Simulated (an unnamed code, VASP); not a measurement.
**One calculation of GaP, two programs**

```
Ga P
1.0
     0.00000    2.72525    2.72525
     2.72525    0.00000    2.72525
     2.72525    2.72525    0.00000
Ga P
1 1
Direct
  0.00000 0.00000 0.00000
  0.75000 0.75000 0.75000
```

Alike in both runs: task single point; functional LDA; k mesh 6 × 6 × 6; occupations gaussian, width 0.1 eV; no spin polarisation.

|  | VASP | unnamed code |
| --- | --- | --- |
| version | VASP 6.6.1 | unnamed code |
| potentials or method | VASP PAW LDA potentials, release 64 (Ga_d, P) | scalar-relativistic, plane waves, PAW |
| plane-wave cutoff (eV) | 500 | 420 |
| valence electrons in the cell | 18 | 18 |

The unnamed code gave:

| Property | Result |
| --- | --- |
| gap on the k mesh at the Fermi level (eV) | 1.49 |
| least direct gap on the mesh (eV) | 1.61 |
| pressure (GPa) | -2.7 |

Which values does VASP return?

gap on the k mesh at the Fermi level (eV): 1.49; least direct gap on the mesh (eV): 1.63; pressure (GPa): -2.7.

LDA's correlation is that of Perdew and Zunger in VASP and of Perdew and Wang (1992) in the unnamed code.

Cost of the runs:

- unnamed code: 1.2 s of wall time on 1 thread of an Arm Neoverse V1, started by `dft run input.yaml --threads 1 --pin off --max-ram 3072MiB --backend cpu --events-out ev --progress --plain --runs-dir out`.

Each run was timed once on a host shared with other jobs, which can slow it. A time includes anything else that the run computed. The unnamed code was a development build. These times show the scale of the cost.
